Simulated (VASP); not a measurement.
Pt, 2 atoms in the cell. It takes space group I4/mmm (No. 139, tetragonal). The conventional cell has a = 2.784 Å, b = 2.784 Å, c = 3.843 Å, α = 90.00°, β = 90.00°, γ = 90.00°. Pt (site symmetry 4/mmm) has 12 Pt at 2.75 to 2.78 Å within 3.6 Å. 

- Program: VASP 6.6.1
- Task: single point
- Functional: LDA
- Potentials or basis: VASP PAW LDA potentials, release 64 (Pt)
- Cutoff: 500 eV
- k mesh: 9 × 9 × 18
- Occupations: gaussian, width 0.1 eV
- Spin: no spin polarisation
- Dipole correction: no
- Further INCAR settings: ALGO = Normal; EDIFF = 1e-06; NBANDS = 17

Potentials or basis: VASP PAW LDA potentials, release 64 (Pt).

The run is started by

```console
$ cat potpaw_LDA.64/Pt/POTCAR > POTCAR
$ mpirun -np 1 vasp_std > vasp.out
```

Hardware: 1 thread of Intel(R) Xeon(R) Processor (Emerald Rapids), on a shared host.

Problem. How long does it take, and how much memory?

Solution. It took 85 s on 1 thread of Intel(R) Xeon(R) Processor (Emerald Rapids) (shared host), peak memory 0.22 GiB. Counts: scf iterations 11, k points 250.
